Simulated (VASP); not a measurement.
Runs of VASP 6.6.1 on Se. The structure is that of space group P3_121 (No. 152), or close to it. The cells are those of the table. 

```csv
cell,gap on the mesh (eV),pressure (GPa),largest force (eV/Å)
"a = 4.497, b = 4.497, c = 4.954 Å, angles 90.0, 90.0, 120.0°, 3 atoms",1.30,0.2,0.13
"a = 4.366, b = 4.366, c = 5.102 Å, angles 90.0, 90.0, 120.0°, 3 atoms",(a),0.6,0.10
"a = 4.235, b = 4.235, c = 4.954 Å, angles 90.0, 90.0, 120.0°, 3 atoms",1.32,6.4,1.04
"a = 4.410, b = 4.410, c = 4.954 Å, angles 90.0, 90.0, 120.0°, 3 atoms",1.31,1.9,0.24
"a = 4.366, b = 4.366, c = 4.855 Å, angles 90.0, 90.0, 120.0°, 3 atoms",(b),4.7,0.70
```

Alike in all rows: task electric field gradients; level PBE; potentials or basis VASP PAW PBE potentials, release 64 (Se); no spin polarisation; k mesh 6 × 6 × 5; cutoff (eV) 400; smearing fermi-dirac 0.03 eV.

**Question.** Estimate the missing entries.

**Answer.** (a) 1.24; (b) 1.27.

Caveats: the cell stands under pressure (at least some runs); forces of over 1 eV/Å act on the atoms, so gaps and moduli don't describe the material at rest (at least some runs).

A k mesh can miss the band edges, and the runs leave out spin-orbit coupling on Se.

Timing: 5 timed runs behind this (inputs of 3 atoms) took 11 to 42 s of wall time each (median 21 s), on one MPI rank of various AMD EPYC and Intel Xeon processors. Launch command: `mpirun -np 1 vasp_std > vasp.out`. The hosts were shared with other jobs, which can slow a run.
